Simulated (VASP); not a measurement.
# La2O3 (P-1) in VASP: settings compared

The runs below take La2O3 through single point, with LDA, PBE.

All numbers are computed with VASP 6.6.1; they aren't measurements. Logs are shortened: lines on timing, memory, paths and dates and some standing lists are left out, and cuts for length are marked.

### Step 1. The cell of the first run

The typed cell holds 5 atoms: a = 3.941 Å, b = 3.941 Å, c = 6.188 Å, α = 90.00°, β = 90.00°, γ = 120.00°.

### Step 2. Single point, LDA

INCAR

```
SYSTEM = La2O3
  PREC = Accurate
  ENCUT = 600
  EDIFF = 1E-6
  ISMEAR = -1
  SIGMA = 0.01
  LREAL = .FALSE.
  LASPH = .TRUE.
  NELM = 200
  ALGO = Normal
  ISIF = 2
  LWAVE = .FALSE.
  LCHARG = .FALSE.
  NBANDS = 28
  GGA_COMPAT = .FALSE.
  LMAXMIX = 6
```

KPOINTS

```
Automatic mesh
0
Gamma
  2 2 2
  0.25 0.25 0.25
```

POSCAR

```
La2O3
1.0
    3.9405726846     -0.0000000280      0.0000000000
   -1.9702863181      3.4126360643      0.0000000000
    0.0000000000      0.0000000000      6.1878594200
La O
2 3
Direct
    0.6695046333      0.3306761857      0.7528389287
    0.3304953667      0.6693238143      0.2471610713
    0.6680784383      0.3318324146      0.3535638794
    0.3319215617      0.6681675854      0.6464361206
    0.0000000000      0.0000000000      0.0000000000
```

Potentials or basis: VASP PAW LDA potentials, release 64 (La, O).

Command:

```console
$ cat potpaw_LDA.64/La/POTCAR potpaw_LDA.64/O/POTCAR > POTCAR
$ mpirun -np 1 vasp_std > vasp.out
```

OUTCAR:

```text
SYSTEM = La2O3
   PREC = Accurate
   ENCUT = 600
   EDIFF = 1E-6
   ISMEAR = -1
   LREAL = .FALSE.
   LASPH = .TRUE.
   NELM = 200
   ISIF = 2

 ion  position               nearest neighbor table
   1  0.670  0.331  0.753-   4 2.35   4 2.35   4 2.40   3 2.47   5 2.73   5 2.75   5 2.75
   2  0.330  0.669  0.247-   3 2.35   3 2.35   3 2.40   4 2.47   5 2.73   5 2.75   5 2.75
   3  0.668  0.332  0.354-   2 2.35   2 2.35   2 2.40   1 2.47
   4  0.332  0.668  0.646-   1 2.35   1 2.35   1 2.40   2 2.47
   5  0.000  0.000  0.000-   1 2.73   2 2.73   2 2.75   1 2.75   1 2.75   2 2.75

  LATTYP: Found a hexagonal cell.
 ALAT       =     3.9405726846
 C/A-ratio  =     1.5702944509

  Lattice vectors:

 A1 = (   3.9405726846,  -0.0000000280,   0.0000000000)
 A2 = (  -1.9702863181,   3.4126360643,   0.0000000000)
 A3 = (   0.0000000000,   0.0000000000,   6.1878594200)

Analysis of symmetry for initial positions (statically):
=====================================================================
 Subroutine PRICEL returns:
 Original cell was already a primitive cell.

 Routine SETGRP: Setting up the symmetry group for a
 hexagonal supercell.

 Subroutine GETGRP returns: Found  2 space group operations
 (whereof  2 operations were pure point group operations)
 out of a pool of 24 trial point group operations.

The static configuration has the point symmetry S_2 .

Analysis of symmetry for dynamics (positions and initial velocities):
=====================================================================
 Subroutine PRICEL returns:
 Original cell was already a primitive cell.

 Routine SETGRP: Setting up the symmetry group for a
 hexagonal supercell.

 Subroutine GETGRP returns: Found  2 space group operations
 (whereof  2 operations were pure point group operations)
 out of a pool of 24 trial point group operations.

The dynamic configuration has the point symmetry S_2 .

 Subroutine INISYM returns: Found  2 space group operations
 (whereof  2 operations are pure point group operations),
 and found     1 'primitive' translations

----------------------------------------------------------------------------------------

                                     Primitive cell

  volume of cell :      83.2127

  direct lattice vectors                    reciprocal lattice vectors
     3.940572685 -0.000000028  0.000000000     0.253770222  0.146514303  0.000000000
    -1.970286318  3.412636064  0.000000000     0.000000002  0.293028611  0.000000000
     0.000000000  0.000000000  6.187859420     0.000000000  0.000000000  0.161606774

  length of vectors
     3.940572685  3.940572685  6.187859420     0.293028611  0.293028611  0.161606774

  position of ions in fractional coordinates (direct lattice)
     0.669504633  0.330676186  0.752838929
     0.330495367  0.669323814  0.247161071
     0.668078438  0.331832415  0.353563879
     0.331921562  0.668167585  0.646436121
     0.000000000  0.000000000  0.000000000

  ion indices of the primitive-cell ions
   primitive index   ion index
                 1           1
                 2           2
                 3           3
                 4           4
                 5           5

----------------------------------------------------------------------------------------

 KPOINTS: Automatic mesh

Automatic generation of k-mesh.
 Grid dimensions read from file:
 generate k-points for:    2    2    2

 Generating k-lattice:

  Cartesian coordinates                     Fractional coordinates (reciprocal lattice)
     0.126885111  0.073257152  0.000000000     0.500000000  0.000000000  0.000000000
     0.000000001  0.146514305  0.000000000     0.000000000  0.500000000  0.000000000
     0.000000000  0.000000000  0.080803387     0.000000000  0.000000000  0.500000000

  Length of vectors
     0.146514305  0.146514305  0.080803387

  Shift w.r.t. Gamma in fractional coordinates (k-lattice)
     0.250000000  0.250000000  0.250000000

 Subroutine IBZKPT returns following result:
 ===========================================

 Found     48 irreducible k-points:

 Following reciprocal coordinates:
            Coordinates               Weight
  0.125000  0.125000  0.125000      2.000000
 -0.125000  0.250000  0.125000      2.000000
 -0.250000  0.125000  0.125000      2.000000
 -0.125000 -0.125000  0.125000      2.000000
  0.125000 -0.250000  0.125000      2.000000
  0.250000 -0.125000  0.125000      2.000000
[... 16 lines left out ...]
 -0.375000 -0.250000  0.125000      2.000000
  0.250000  0.375000  0.125000      2.000000
 [... further k-points ...]
   k-points           NKPTS =     48   k-points in BZ     NKDIM =     48   number of bands    NBANDS=     28
   number of dos      NEDOS =    301   number of ions     NIONS =      5
   total plane-waves  NPLWV =  51200
   dimension x,y,z NGX =    32 NGY =   32 NGZ =   50
   dimension x,y,z NGXF=    64 NGYF=   64 NGZF=  100
   ions per type =               2   3
   NGX,Y,Z   is equivalent  to a cutoff of  13.50, 13.50, 13.43 a.u.
   NGXF,Y,Z  is equivalent  to a cutoff of  27.00, 27.00, 26.87 a.u.
 SYSTEM =  La2O3
   PREC   = accura    normal or accurate (medium, high low for compatibility)
   ISTART =      0    job   : 0-new  1-cont  2-samecut
   ICHARG =      2    charge: 1-file 2-atom 10-const
   ISPIN  =      1    spin polarized calculation?
   LNONCOLLINEAR =      F non collinear calculations
   LSORBIT =      F    spin-orbit coupling
   LASPH  =      T    aspherical Exc in radial PAW
   ENCUT  =  600.0 eV  44.10 Ry    6.64 a.u.   7.87  7.87 12.36*2*pi/ulx,y,z
   NELM   =    200;   NELMIN=  2; NELMDL= -5     # of ELM steps
   EDIFF  = 0.1E-05   stopping-criterion for ELM
   LREAL  =      F    real-space projection
[... 7 lines left out ...]
   TEBEG  =    0.0;   TEEND  =   0.0 temperature during run
   PSTRESS=    0.0 pullay stress
   NELECT =      40.0000    total number of electrons
   NUPDOWN=      -1.0000    fix difference up-down
   EMIN   =  10.00;   EMAX   =-10.00  energy-range for DOS
   EFERMI =   0.00;   METHOD = LEGACY
   ISMEAR =    -1;   SIGMA  =   0.01  broadening in eV -4-tet -1-fermi 0-gaus
   EFERMI_NEDOS =   21; number of points for ismear=-14 and -15
   IALGO  =     38    algorithm
   IMIX   =      4    mixing-type and parameters
     AMIX     =   0.40;   BMIX     =  1.00
     AMIX_MAG =   1.60;   BMIX_MAG =  1.00
  volume/ion in A,a.u.               =      16.64       112.31
  Fermi-wavevector in a.u.,A,eV,Ry     =   1.282424  2.423430 22.376289  1.644611
  Thomas-Fermi vector in A             =   2.414736
   LORBIT       =      0    0 simple, 1 ext, 2 COOP (PROOUT), +10 PAW based schemes
   GGA     = CA    functional components
   LHFCALC =     F    Hartree Fock is set to
   AEXX    =    0.0000 exact exchange contribution
   IVDW    =     0    specifies the selected vdW correction
   LEPSILON=     F    determine dielectric tensor
   LRPA    =     F    only Hartree local field effects (RPA)
 non-spin polarized calculation
  energy-cutoff  :      600.00
  volume of cell :       83.21
 maximum number of plane-waves:      2794
   NGX = 15   NGY = 15   NGZ = 25

 number of electron      39.9999999 magnetization

 Free energy of the ion-electron system (eV)
  ---------------------------------------------------
  ext. energy  EPLUGINS =         0.00000000
  ---------------------------------------------------
  free energy    TOTEN  =       -45.83600770 eV

  energy without entropy =      -45.83600770  energy(sigma->0) =      -45.83600770

 E-fermi :   5.6633     XC(G=0): -10.8511

 val. band max:        5.3702911001   @ k =  -0.3750   0.1250  -0.3750
 cond. band min:       9.2508103823   @ k =  -0.3750  -0.2500   0.1250
 fundamental gap:      3.8805192822
 Fermi energy:         5.6633219129

 k-point     1 :       0.1250    0.1250    0.1250
  band No.  band energies     occupation
      1     -24.0987      2.00000
      2     -23.9311      2.00000
      3     -11.2128      2.00000
      4     -10.6143      2.00000
      5      -9.8248      2.00000
      6      -7.8384      2.00000
[... 20 lines left out ...]
     27      10.7206      0.00000
     28      10.7990      0.00000

 k-point     2 :      -0.1250    0.2500    0.1250
  band No.  band energies     occupation
      1     -24.1005      2.00000
      2     -23.9310      2.00000
      3     -11.1967      2.00000
      4     -10.5736      2.00000
      5      -9.8264      2.00000
      6      -7.8783      2.00000
[... 20 lines left out ...]
     27      10.7226      0.00000
     28      10.7959      0.00000

 k-point     3 :      -0.2500    0.1250    0.1250
  band No.  band energies     occupation
      1     -24.1005      2.00000
      2     -23.9311      2.00000
      3     -11.1969      2.00000
      4     -10.5738      2.00000
      5      -9.8263      2.00000
      6      -7.8779      2.00000
[... 20 lines left out ...]
     27      10.7279      0.00000
     28      10.8060      0.00000

 k-point     4 :      -0.1250   -0.1250    0.1250
  band No.  band energies     occupation
      1     -24.0987      2.00000
      2     -23.9311      2.00000
      3     -11.2129      2.00000
      4     -10.6142      2.00000
      5      -9.8248      2.00000
      6      -7.8384      2.00000
[... 578 lines left out ...]
     27      10.6415      0.00000
     28      10.7092      0.00000

 k-point    23 :      -0.3750   -0.2500    0.1250
  band No.  band energies     occupation
      1     -23.9345      2.00000
      2     -23.9098      2.00000
      3     -11.5095      2.00000
      4     -11.4617      2.00000
      5      -9.9302      2.00000
      6      -8.0904      2.00000
[... 20 lines left out ...]
     27      10.6602      0.00000
     28      10.7256      0.00000

 k-point    24 :       0.2500    0.3750    0.1250
  band No.  band energies     occupation
      1     -23.9346      2.00000
      2     -23.9096      2.00000
      3     -11.5092      2.00000
      4     -11.4618      2.00000
      5      -9.9302      2.00000
      6      -8.0907      2.00000
[... 20 lines left out ...]
     27      10.6585      0.00000
     28      10.7175      0.00000

 [... further k-points ...]
[... 5 lines left out ...]
  --------------------------------------------------------------------------------------
  -------------------------------------------------------------------------------------
  Total       -4.6301752     -4.3610144     -4.1993740      0.2380841      0.0976169     -0.1752604
  in kB      -89.1493650    -83.9669433    -80.8547214      4.5840701      1.8795144     -3.3744625
  external PRESSURE =     -84.6570099 kB  Pullay stress =       0.0000000 kB

 VOLUME and BASIS-vectors are now :
 -----------------------------------------------------------------------------
  energy-cutoff  :      600.00
  volume of cell :       83.21
      direct lattice vectors                 reciprocal lattice vectors
     3.940572685 -0.000000028  0.000000000     0.253770222  0.146514303  0.000000000
    -1.970286318  3.412636064  0.000000000     0.000000002  0.293028611  0.000000000
     0.000000000  0.000000000  6.187859420     0.000000000  0.000000000  0.161606774

 POSITION                                       TOTAL-FORCE (eV/Angst)
 -----------------------------------------------------------------------------------
      1.98670      1.12848      4.65846        -0.121387      0.068199     -0.180794
     -0.01642      2.28416      1.52940         0.121387     -0.068199      0.180794
      1.97881      1.13242      2.18780        -0.115805      0.067225      0.016514
     -0.00852      2.28021      4.00006         0.115805     -0.067225     -0.016514
      0.00000      0.00000      0.00000         0.000000      0.000000      0.000000
 -----------------------------------------------------------------------------------
    total drift:                                0.000000      0.000000     -0.000000

  FREE ENERGIE OF THE ION-ELECTRON SYSTEM (eV)
  ---------------------------------------------------
  free  energy   TOTEN  =       -45.8360077026 eV

  energy  without entropy=      -45.8360077026  energy(sigma->0) =      -45.83600770
```

Wall time 4.8 min (1 thread of Intel Xeon 8259CL, shared host); peak memory 0.28 GiB.

What came out:

| Item | Value |
| --- | --- |
| Free energy | -45.8360 eV |
| Pressure | -8.5 GPa |
| Largest force | 0.228 eV/Å |
| Band gap on the k mesh | 3.88 eV (least direct gap 3.96 eV) |

Forces in eV/Å, atoms in the order of the input:
```
La  -0.121  0.068 -0.181
La   0.121 -0.068  0.181
O   -0.116  0.067  0.017
O    0.116 -0.067 -0.017
O    0.000  0.000  0.000
```

Levels at points of the mesh, in eV from the valence-band top:
```csv
k point,band 17,band 18,band 19,band 20,band 21,band 22,band 23,band 24
"(0.12, 0.12, 0.12)",-1.05,-0.55,-0.36,-0.08,4.23,4.62,4.86,5.11
```

Caveat: the cell stands under tension; spin-orbit coupling is left out, which moves the levels of the heavy elements; a shifted mesh leaves out Γ, where band edges can lie.

### Step 3. Single point, PBE

INCAR

```
SYSTEM = La2O3
PREC = Accurate
ENCUT = 600
EDIFF = 1E-6
ISMEAR = -1
SIGMA = 0.01
LREAL = .False.
LASPH = .True.
NELM = 200
ALGO = Normal
ISIF = 2
LWAVE = .False.
LCHARG = .False.
GGA = PE
NBANDS = 28
GGA_COMPAT = .False.
LMAXMIX = 6
```

KPOINTS

```
Automatic mesh
0
Gamma
  2 2 2
  0 0 0
```

POSCAR is that of step 2.

Potentials or basis: VASP PAW PBE potentials, release 64 (La, O).

Command:

```console
$ cat potpaw_PBE.64/La/POTCAR potpaw_PBE.64/O/POTCAR > POTCAR
$ mpirun -np 1 vasp_std > vasp.out
```

It took 84 s on 1 thread of Intel Xeon 8259CL, shared host; peak memory 0.23 GiB.

The run converged. Its results:

| Quantity | Value |
| --- | --- |
| Free energy | -41.6024 eV |
| Pressure | 0.7 GPa |
| Largest force | 0.234 eV/Å |
| Band gap on the k mesh | 3.81 eV (least direct gap 4.11 eV) |

Forces in eV/Å, atoms in the order of the input:
```
La  -0.114  0.064  0.022
La   0.114 -0.064 -0.022
O   -0.107  0.062  0.199
O    0.107 -0.062 -0.199
O    0.000  0.000  0.000
```

Stress tensor (GPa, compression positive):
```
 0.59  0.70 -0.32
 0.70  1.38  0.18
-0.32  0.18  0.05
```

Levels at points of the mesh, in eV from the valence-band top:
```csv
k point,band 17,band 18,band 19,band 20,band 21,band 22,band 23,band 24
"(0.00, 0.00, 0.00)",-1.62,-0.37,-0.31,-0.09,4.24,4.58,4.59,5.03
"(0.50, 0.00, 0.00)",-0.70,-0.61,-0.41,-0.30,3.81,4.64,5.09,5.13
"(0.00, 0.50, 0.00)",-0.70,-0.61,-0.41,-0.30,3.81,4.64,5.09,5.13
"(0.50, 0.50, 0.00)",-0.69,-0.62,-0.38,-0.26,3.88,4.68,5.08,5.12
"(0.00, 0.00, 0.50)",-0.95,-0.77,-0.27,-0.24,4.64,4.69,4.71,4.85
"(0.50, 0.00, 0.50)",-0.92,-0.71,-0.35,0.00,4.34,4.54,4.99,5.11
"(0.00, 0.50, 0.50)",-0.92,-0.71,-0.35,0.00,4.34,4.54,4.99,5.11
"(0.50, 0.50, 0.50)",-0.93,-0.68,-0.32,0.00,4.36,4.62,4.98,5.13
```

Caveat: the k points lie up to 0.92 Å⁻¹ apart; spin-orbit coupling is left out, which moves the levels of the heavy elements. A k mesh can miss the band edges.
